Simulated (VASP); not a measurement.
WS2, 3 atoms in the cell. The cell holds a slab with vacuum, 3 atoms: a = 3.149 Å, b = 3.172 Å, c = 30.833 Å, α = 90.00°, β = 90.00°, γ = 119.75°.  This cell differs from its parent crystal: uniaxial x strain -1.0%.

* Program: VASP 6.6.1
* Task: single point
* Functional: r2SCAN
* Potentials or basis: VASP PAW PBE potentials, release 64 (W_sv, S)
* Cutoff: 520 eV
* k mesh: 12 × 12 × 1
* Occupations: gaussian, width 0.01 eV
* Spin: no spin polarisation
* Dipole correction: yes
* Further INCAR settings: ALGO = Normal; EDIFF = 1e-06; NBANDS = 20

Potentials or basis: VASP PAW PBE potentials, release 64 (W_sv, S).

Run with:

```console
$ cat potpaw_PBE.64/W_sv/POTCAR potpaw_PBE.64/S/POTCAR > POTCAR
$ cp INCAR.step1 INCAR
$ mpirun -np 1 vasp_std > vasp.out
$ cp INCAR.step2 INCAR
$ mpirun -np 1 vasp_std > vasp.out
```

Hardware: 1 thread of Intel(R) Xeon(R) 6975P-C (Granite Rapids), on a shared host.

Task: How long does it take, and how much memory?

Result: Wall time 13 min on 1 thread of Intel(R) Xeon(R) 6975P-C (Granite Rapids), with other jobs on the host, peak memory 0.52 GiB. Counts: k points 43.
